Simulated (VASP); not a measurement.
Crystal: TiH.

```xyz
4
Lattice="2.8776 0.0000 0.0000 -1.4388 2.4921 0.0000 0.0000 0.0000 5.2633" Properties=species:S:1:pos:R:3 pbc="T T T"
Ti    0.0000    0.0000    0.0000
Ti    0.0000    0.0000    2.6316
H     1.4388    0.8307    3.9475
H     0.0000    1.6614    1.3158
```

| Quantity | Value |
| --- | --- |
| Program | VASP 6.6.1 |
| Task | relaxation of volume and atoms at fixed shape |
| Functional | LDA |
| Potentials or basis | VASP PAW LDA potentials, release 64 (Ti_sv, H) |
| Cutoff | 500 eV |
| k mesh | 7 × 7 × 4 |
| Occupations | fermi-dirac, width 0.02 eV |
| Spin | no spin polarisation |

At the start: pressure -9.9 GPa; volume 9.44 Å³/atom.

Where does the relaxation end?

Over 3 steps the energy falls by 23.4 meV/atom and the volume is 8.72 Å³/atom (-7.6 %); space group P6_3/mmc (No. 194, to 0.1 Å) before and after.

The path:
```
step  energy change (eV)  largest force (eV/Å)  pressure (GPa)  volume (Å³)
   1              0.0000                0.0000           -9.87        37.74
   2             -0.0928                0.0000            0.97        34.66
   3             -0.0935                0.0000            0.02        34.88
```

Final structure:
```cif
data_structure
_symmetry_space_group_name_H-M 'P 1'
_symmetry_Int_Tables_number 1
_cell_length_a 2.8029
_cell_length_b 2.8029
_cell_length_c 5.1268
_cell_angle_alpha 90.000
_cell_angle_beta 90.000
_cell_angle_gamma 120.000
_cell_volume 34.88
loop_
_atom_site_label
_atom_site_type_symbol
_atom_site_fract_x
_atom_site_fract_y
_atom_site_fract_z
_atom_site_occupancy
Ti1 Ti 0.00000 0.00000 0.00000 1
Ti2 Ti 0.00000 0.00000 0.50000 1
H1 H 0.66667 0.33333 0.75000 1
H2 H 0.33333 0.66667 0.25000 1
```

Caveat: the k points lie up to 0.37 Å⁻¹ apart in the final cell, too coarse for converged energies and pressures of a metal.

The LDA cell relaxation behind this (4 atoms in its input) took 79 s of wall time on one MPI rank of Intel Xeon (Emerald Rapids). Command: `mpirun -np 1 vasp_std > vasp.out`. The host was shared with other jobs, which can slow a run.
